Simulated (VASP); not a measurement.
# SiC16 in VASP: further runs

The runs below take SiC16 through single point, with PBE+D3(BJ).

All numbers are computed with VASP 6.6.1; they aren't measurements. Logs are shortened: lines on timing, memory, paths and dates and some standing lists are left out, and cuts for length are marked.

## (1) The cell of the first run

The cell holds a slab with vacuum, 17 atoms: a = 4.930 Å, b = 4.422 Å, c = 22.694 Å, α = 90.00°, β = 90.00°, γ = 90.00°.

## (2) Single point, PBE+D3(BJ), collinear spin

The input, INCAR:

```
SYSTEM = SiC16
  ALGO = Normal
  DIPOL = 0.5 0.5 0.309
  EDIFF = 1E-7
  ENCUT = 520
  GGA = PE
  IDIPOL = 3
  ISIF = 2
  ISMEAR = 0
  ISPIN = 2
  IVDW = 12
  KPAR = 4
  LASPH = .TRUE.
  LCHARG = .FALSE.
  LDIPOL = .TRUE.
  LORBIT = 11
  LREAL = Auto
  LWAVE = .FALSE.
  MAGMOM = 0 0 0 0 0 0 0 0 0 0 0 0 0 0 0 0 2
  NBANDS = 52
  NELM = 150
  PREC = Accurate
  SIGMA = 0.05
```

The input, KPOINTS:

```
k-points
0
G
  6 6 1
  0 0 0
```

The input, POSCAR:

```
SiC16
1.0
    4.9298676323      0.0000000000      0.0000000000
    0.0000000000      4.4224271195      0.0000000000
    0.0000000000      0.0000000000     22.6937497910
C Si
16 1
Direct
    0.2500000000      0.4155274488      0.1762599851
    0.7500000000      0.4155274488      0.1762599851
    0.0000000000      0.5195584910      0.2001803947
    0.5000000000      0.5195584910      0.2001803947
    0.0000000000      0.7272227621      0.2480852155
    0.5000000000      0.7272227621      0.2480852155
    0.2500000000      0.8312538043      0.2720056251
    0.7500000000      0.8312538043      0.2720056251
    0.2500000000      0.0442051686      0.3198734326
    0.7500000000      0.0442051686      0.3198734326
    0.0000000000      0.1500808487      0.3425973485
    0.5000000000      0.1500808487      0.3425973485
    0.0000000000      0.3779776253      0.3900566375
    0.5000000000      0.3779776253      0.3900566375
    0.2500000000      0.4764186278      0.4095290499
    0.7500000000      0.4764186278      0.4095290499
    0.4166666667      0.4764186278      0.5329110395
```

Potentials or basis: VASP PAW PBE potentials, release 64 (C, Si).

The run is started by

```console
$ cat potpaw_PBE.64/C/POTCAR potpaw_PBE.64/Si/POTCAR > POTCAR
$ mpirun -np 4 vasp_std > vasp.out
```

OUTCAR:

```text
SYSTEM = SiC16
   EDIFF = 1E-7
   ENCUT = 520
   GGA = PE
   ISIF = 2
   ISMEAR = 0
   ISPIN = 2
   IVDW = 12
   LASPH = .TRUE.
   LORBIT = 11
   LREAL = Auto
   NELM = 150
   PREC = Accurate
 IVDW          = 12

 ion  position               nearest neighbor table
   1  0.250  0.416  0.176-   3 1.42   4 1.42
   2  0.750  0.416  0.176-   3 1.42   4 1.42
   3  0.000  0.520  0.200-   5 1.42   2 1.42   1 1.42
   4  0.500  0.520  0.200-   6 1.42   2 1.42   1 1.42
   5  0.000  0.727  0.248-   3 1.42   7 1.42   8 1.42
   6  0.500  0.727  0.248-   4 1.42   7 1.42   8 1.42
   7  0.250  0.831  0.272-   5 1.42   6 1.42   9 1.44
   8  0.750  0.831  0.272-   5 1.42   6 1.42  10 1.44
   9  0.250  0.044  0.320-  11 1.42  12 1.42   7 1.44
  10  0.750  0.044  0.320-  11 1.42  12 1.42   8 1.44
  11  0.000  0.150  0.343-   9 1.42  10 1.42  13 1.48
  12  0.500  0.150  0.343-   9 1.42  10 1.42  14 1.48
  13  0.000  0.378  0.390-  15 1.38  16 1.38  11 1.48
  14  0.500  0.378  0.390-  15 1.38  16 1.38  12 1.48
  15  0.250  0.476  0.410-  13 1.38  14 1.38
  16  0.750  0.476  0.410-  13 1.38  14 1.38
  17  0.417  0.476  0.533-

  LATTYP: Found a simple orthorhombic cell.
 ALAT       =     4.4224271195
 B/A-ratio  =     1.1147425382
 C/A-ratio  =     5.1315147040

  Lattice vectors:

 A1 = (   0.0000000000,  -4.4224271195,   0.0000000000)
 A2 = (   4.9298676323,   0.0000000000,   0.0000000000)
 A3 = (   0.0000000000,   0.0000000000,  22.6937497910)

Analysis of symmetry for initial positions (statically):
=====================================================================
 Subroutine PRICEL returns:
 Original cell was already a primitive cell.

 Routine SETGRP: Setting up the symmetry group for a
 simple orthorhombic supercell.

 Subroutine GETGRP returns: Found  1 space group operations
 (whereof  1 operations were pure point group operations)
 out of a pool of  8 trial point group operations.

The static configuration has the point symmetry C_1 .

Analysis of symmetry for dynamics (positions and initial velocities):
=====================================================================
 Subroutine PRICEL returns:
 Original cell was already a primitive cell.

 Routine SETGRP: Setting up the symmetry group for a
 simple orthorhombic supercell.

 Subroutine GETGRP returns: Found  1 space group operations
 (whereof  1 operations were pure point group operations)
 out of a pool of  8 trial point group operations.

The dynamic configuration has the point symmetry C_1 .

Analysis of structural, dynamic, and magnetic symmetry:
=====================================================================
 Subroutine PRICEL returns:
 Original cell was already a primitive cell.

 Routine SETGRP: Setting up the symmetry group for a
 simple orthorhombic supercell.

 Subroutine GETGRP returns: Found  1 space group operations
 (whereof  1 operations were pure point group operations)
 out of a pool of  8 trial point group operations.

The overall configuration has the point symmetry C_1 .

 Subroutine INISYM returns: Found  1 space group operations
 (whereof  1 operations are pure point group operations),
 and found     1 'primitive' translations

----------------------------------------------------------------------------------------

                                     Primitive cell

  volume of cell :     494.7687

  direct lattice vectors                    reciprocal lattice vectors
     4.929867632  0.000000000  0.000000000     0.202845203  0.000000000  0.000000000
     0.000000000  4.422427120  0.000000000     0.000000000  0.226120176  0.000000000
     0.000000000  0.000000000 22.693749791     0.000000000  0.000000000  0.044064996

  length of vectors
     4.929867632  4.422427120 22.693749791     0.202845203  0.226120176  0.044064996

  position of ions in fractional coordinates (direct lattice)
     0.250000000  0.415527449  0.176259985
     0.750000000  0.415527449  0.176259985
     0.000000000  0.519558491  0.200180395
     0.500000000  0.519558491  0.200180395
     0.000000000  0.727222762  0.248085215
     0.500000000  0.727222762  0.248085215
[... 9 lines left out ...]
     0.750000000  0.476418628  0.409529050
     0.416666667  0.476418628  0.532911039

  ion indices of the primitive-cell ions
   primitive index   ion index
                 1           1
                 2           2
                 3           3
[... 78 lines left out ...]
   LASPH  =      T    aspherical Exc in radial PAW
   ENCUT  =  520.0 eV  38.22 Ry    6.18 a.u.   9.17  8.22 42.20*2*pi/ulx,y,z
   NELM   =    150;   NELMIN=  2; NELMDL= -5     # of ELM steps
   EDIFF  = 0.1E-06   stopping-criterion for ELM
   LREAL  =      T    real-space projection
   EDIFFG = 0.1E-05   stopping-criterion for IOM
   NSW    =      0    number of steps for IOM
   IBRION =     -1    ionic relax: 0-MD 1-quasi-New 2-CG
   NFREE  =      0    steps in history (QN), initial steepest desc. (CG)
   ISIF   =      2    stress and relaxation
   ISYM   =      2    0-nonsym 1-usesym 2-fastsym
   POTIM  = 0.5000    time-step for ionic-motion
   TEBEG  =    0.0;   TEEND  =   0.0 temperature during run
   PSTRESS=    0.0 pullay stress
   NELECT =      68.0000    total number of electrons
   NUPDOWN=      -1.0000    fix difference up-down
   EMIN   =  10.00;   EMAX   =-10.00  energy-range for DOS
   EFERMI =   0.00;   METHOD = LEGACY
   ISMEAR =     0;   SIGMA  =   0.05  broadening in eV -4-tet -1-fermi 0-gaus
   EFERMI_NEDOS =   21; number of points for ismear=-14 and -15
   IALGO  =     38    algorithm
   IMIX   =      4    mixing-type and parameters
     AMIX     =   0.40;   BMIX     =  1.00
     AMIX_MAG =   1.60;   BMIX_MAG =  1.00
  volume/ion in A,a.u.               =      29.10       196.40
  Fermi-wavevector in a.u.,A,eV,Ry     =   0.844845  1.596526  9.711337  0.713763
  Thomas-Fermi vector in A             =   1.959938
   LORBIT       =     11    0 simple, 1 ext, 2 COOP (PROOUT), +10 PAW based schemes
   GGA     = PE    functional components
   LHFCALC =     F    Hartree Fock is set to
   AEXX    =    0.0000 exact exchange contribution
   IVDW    =    12    specifies the selected vdW correction
   LEPSILON=     F    determine dielectric tensor
   LRPA    =     F    only Hartree local field effects (RPA)
 spin polarized calculation
 Gauss-broadening in eV      SIGMA  =   0.05
  energy-cutoff  :      520.00
  volume of cell :      494.77
 maximum number of plane-waves:     13376
 NGX is ok and might be reduce to    40

 dipolmoment           0.000000      0.000000      0.140664 electrons x Angstroem

 number of electron      68.0000008 magnetization       0.1086220

 number of electron      68.0000008 magnetization      -1.9999871

 dipolmoment           0.000000      0.000000     -0.083452 electrons x Angstroem

 Free energy of the ion-electron system (eV)
  ---------------------------------------------------
  ext. energy  EPLUGINS =         0.00000000
  ---------------------------------------------------
  free energy    TOTEN  =      -138.04739822 eV

  energy without entropy =     -138.04734466  energy(sigma->0) =     -138.04737144

 E-fermi :  -1.6288     XC(G=0):  -4.3467

 val. band max:       -1.7208423654   @ k =   0.3333   0.5000   0.0000
 cond. band min:      -1.5362958284   @ k =   0.1667   0.0000   0.0000
 fundamental gap:      0.1845465370
 Fermi energy:        -1.6288281334

 spin component 1

 k-point     1 :       0.0000    0.0000    0.0000
  band No.  band energies     occupation
      1     -20.7150      1.00000
      2     -19.6174      1.00000
      3     -17.9943      1.00000
      4     -16.4764      1.00000
      5     -16.4288      1.00000
      6     -16.1628      1.00000
[... 969 lines left out ...]
     45       4.8116      0.00000
     46       4.8974      0.00000
 Fermi energy:        -1.6288281334

 spin component 2

 k-point     1 :       0.0000    0.0000    0.0000
  band No.  band energies     occupation
      1     -20.7883      1.00000
      2     -19.7413      1.00000
      3     -18.1559      1.00000
      4     -16.5604      1.00000
      5     -16.4688      1.00000
      6     -16.3486      1.00000
[... 969 lines left out ...]
     45       4.6818      0.00000
     46       4.7603      0.00000
 [bands above 46 left out]

------------------------ aborting loop because EDIFF is reached ----------------------------------------

 vacuum level on the upper side and lower side of the slab       (xc-potential included)        -0.457         0.312

 Edisp (eV)   -2.09626

 E8    (eV) :    -0.6321

  FORCE on cell =-STRESS in cart. coord.  units (eV):
  Direction    XX          YY          ZZ          XY          YZ          ZX
  --------------------------------------------------------------------------------------
  -------------------------------------------------------------------------------------
  Total      -0.66421    -2.07626    -6.79211     0.03757     0.41422    -0.14800
  in kB      -2.15088    -6.72343   -21.99444     0.12166     1.34135    -0.47927
  external pressure =      -10.29 kB  Pullay stress =        0.00 kB

 VOLUME and BASIS-vectors are now :
 -----------------------------------------------------------------------------
  energy-cutoff  :      520.00
  volume of cell :      494.77
      direct lattice vectors                 reciprocal lattice vectors
     4.929867632  0.000000000  0.000000000     0.202845203  0.000000000  0.000000000
     0.000000000  4.422427120  0.000000000     0.000000000  0.226120176  0.000000000
     0.000000000  0.000000000 22.693749791     0.000000000  0.000000000  0.044064996

 POSITION                                       TOTAL-FORCE (eV/Angst)
 -----------------------------------------------------------------------------------
      1.23247      1.83764      4.00000        -0.001261      1.646083      1.962887
      3.69740      1.83764      4.00000        -0.000731      1.643896      1.957969
      0.00000      2.29771      4.54284         0.003546     -2.148319     -2.557983
      2.46493      2.29771      4.54284        -0.001743     -2.149484     -2.559432
      0.00000      3.21609      5.62998         0.000789      0.668794      0.842111
      2.46493      3.21609      5.62998        -0.002225      0.670763      0.855054
[... 9 lines left out ...]
      3.69740      2.10693      9.29375        -0.463472      0.484829      2.054280
      2.05411      2.10693     12.09375        -0.051973      0.400342     -2.498820
 -----------------------------------------------------------------------------------
    total drift:                                0.001118     -0.017219     -0.034028

  FREE ENERGIE OF THE ION-ELECTRON SYSTEM (eV)
  ---------------------------------------------------
  free  energy   TOTEN  =      -140.1436561761 eV

  energy  without entropy=     -140.1436026210  energy(sigma->0) =     -140.14362940

 vacuum level on the upper side and lower side of the slab         2.489         3.228

 total charge

# of ion       s       p       d       tot
------------------------------------------
    1        0.864   1.574   0.000   2.438
    2        0.864   1.574   0.000   2.438
    3        0.861   1.767   0.000   2.628
    4        0.861   1.767   0.000   2.628
    5        0.864   1.780   0.000   2.644
    6        0.864   1.780   0.000   2.644
[... 9 lines left out ...]
   16        0.896   1.613   0.000   2.509
   17        0.954   0.488   0.000   1.442
--------------------------------------------------
tot         14.849  28.175   0.000  43.024

 magnetization (x)

# of ion       s       p       d       tot
------------------------------------------
    1       -0.102  -0.541   0.000  -0.643
    2       -0.102  -0.542   0.000  -0.644
    3       -0.002   0.021   0.000   0.018
    4       -0.002   0.021   0.000   0.018
    5       -0.012  -0.079   0.000  -0.090
    6       -0.012  -0.078   0.000  -0.090
[... 9 lines left out ...]
   16        0.033   0.191   0.000   0.224
   17        0.001   0.021   0.000   0.022
--------------------------------------------------
tot         -0.192  -0.957   0.000  -1.149
```

It took 42 min on 4 MPI ranks of Oxide Virtual Turin-like, shared host; peak memory 1.2 GiB.

What came out:

| Property | Result |
| --- | --- |
| Free energy | -140.1437 eV |
| Largest force | 3.408 eV/Å |
| Band gap on the k mesh | zero (filled and empty bands overlap) |
| Net moment | -2.00 μB per cell |
| Site moments | C -0.64, +0.02, -0.09, -0.01, -0.02, +0.03, -0.00, +0.22 (each value once); Si +0.02 μB |
| Valence electrons inside the program's atomic spheres | C 2.44, 2.63, 2.64, 2.65, 2.62, 2.67, 2.51 (each value once); Si 1.44 |
| Dispersion energy per atom | -0.123 eV |

Forces on the atoms (eV/Å):
```
C   -0.001  1.646  1.963
C   -0.001  1.644  1.958
C    0.004 -2.148 -2.558
C   -0.002 -2.149 -2.559
C    0.001  0.669  0.842
C   -0.002  0.671  0.855
C   -0.013 -0.178 -0.193
C    0.015 -0.163 -0.178
C    0.022 -0.200 -0.215
C   -0.025 -0.223 -0.245
C   -0.048  0.526  0.131
C    0.059  0.511  0.090
C   -0.078 -0.814 -1.051
C    0.048 -1.214 -1.718
C    0.537  0.538  3.322
C   -0.463  0.485  2.054
Si  -0.052  0.400 -2.499
```

## (3) Single point, PBE+D3(BJ), collinear spin

The input, INCAR:

```
  ALGO = Normal
  DIPOL = 0.5 0.5 0.309
  EDIFF = 1E-6
  ENCUT = 520
  GGA = PE
  IDIPOL = 3
  ISIF = 2
  ISMEAR = 0
  ISPIN = 2
  IVDW = 12
  KPAR = 4
  LASPH = T
  LCHARG = F
  LDIPOL = T
  LORBIT = 11
  LREAL = Auto
  LWAVE = F
  MAGMOM = 0 0 0 0 0 0 0 0 0 0 0 0 0 0 0 0 2
  NBANDS = 52
  NELM = 150
  PREC = Accurate
  SIGMA = 0.05
```

The input, KPOINTS:

```
k-points
0
Gamma
  6 6 1
```

Edit POSCAR of step 2 so:

```diff
@@ -24,2 +24,2 @@
     0.7500000000      0.4764186278      0.4095290499
-    0.4166666667      0.4764186278      0.5329110395
+    0.3333333333      1.1430852945      0.5329110395
```

Potentials or basis: VASP PAW PBE potentials, release 64 (C, Si).

The run is started by

```console
$ cat potpaw_PBE.64/C/POTCAR potpaw_PBE.64/Si/POTCAR > POTCAR
$ mpirun -np 4 vasp_std > vasp.out
```

Wall time 38 min (4 MPI ranks of AMD EPYC 9755, shared host); peak memory 1.1 GiB.

The run converged. Its results:

| Item | Value |
| --- | --- |
| Free energy | -138.5104 eV |
| Largest force | 3.108 eV/Å |
| Net moment | 1.01 μB per cell |
| Site moments | C +0.01, +0.00, -0.00, -0.01, -0.24, +0.07 (each value once); Si +0.39 μB |
| Valence electrons inside the program's atomic spheres | C 2.44, 2.64, 2.63, 2.65, 2.61, 2.62, 2.67, 2.51, 2.52 (each value once); Si 1.46 |
| Dispersion energy per atom | -0.124 eV |

Forces on the atoms (eV/Å):
```
C    0.007  1.241  1.583
C   -0.010  1.266  1.610
C    0.026 -1.979 -2.396
C   -0.023 -1.962 -2.373
C    0.002  0.853  1.014
C   -0.004  0.848  1.014
C   -0.005 -0.175 -0.228
C    0.009 -0.139 -0.188
C    0.001 -0.097 -0.143
C   -0.005 -0.085 -0.112
C    0.032  0.277  0.084
C   -0.015  0.325  0.051
C   -0.359 -0.582 -0.673
C    0.335 -0.744 -0.914
C    0.097  0.066  1.686
C   -0.063  0.573  1.001
Si  -0.026  0.316 -1.016
```

Levels at points of the mesh, in eV from the Fermi level:
Spin up:
| k point | band 31 | band 32 | band 33 | band 34 | band 35 | band 36 | band 37 | band 38 |
| --- | --- | --- | --- | --- | --- | --- | --- | --- |
| (0.00, 0.00, 0.00) | -0.69 | -0.46 | -0.33 | 0.00 | 0.17 | 0.54 | 0.67 | 1.01 |
| (0.50, 0.00, 0.00) | -1.84 | -0.89 | -0.47 | -0.12 | -0.09 | 0.06 | 0.67 | 1.02 |
| (0.00, 0.50, 0.00) | -1.07 | -0.45 | -0.32 | -0.17 | 0.05 | 0.34 | 0.62 | 0.79 |
| (0.50, 0.50, 0.00) | -1.02 | -0.83 | -0.38 | -0.15 | -0.06 | -0.02 | 0.20 | 0.68 |
Spin down:
| k point | band 29 | band 30 | band 31 | band 32 | band 33 | band 34 | band 35 | band 36 | band 37 | band 38 |
| --- | --- | --- | --- | --- | --- | --- | --- | --- | --- | --- |
| (0.00, 0.00, 0.00) | -2.07 | -1.69 | -1.13 | -0.33 | -0.13 | 0.15 | 0.36 | 1.03 | 1.20 | 1.50 |
| (0.50, 0.00, 0.00) | -3.45 | -1.88 | -1.81 | -0.94 | -0.22 | -0.06 | -0.05 | 0.64 | 1.34 | 1.83 |
| (0.00, 0.50, 0.00) | -2.28 | -1.87 | -1.18 | -0.34 | -0.26 | 0.09 | 0.26 | 0.68 | 0.96 | 1.31 |
| (0.50, 0.50, 0.00) | -2.53 | -1.16 | -0.98 | -0.89 | -0.06 | -0.03 | 0.09 | 0.52 | 0.80 | 1.45 |

The gap in the log of VASP goes by the Fermi energy; the results here count the filled bands.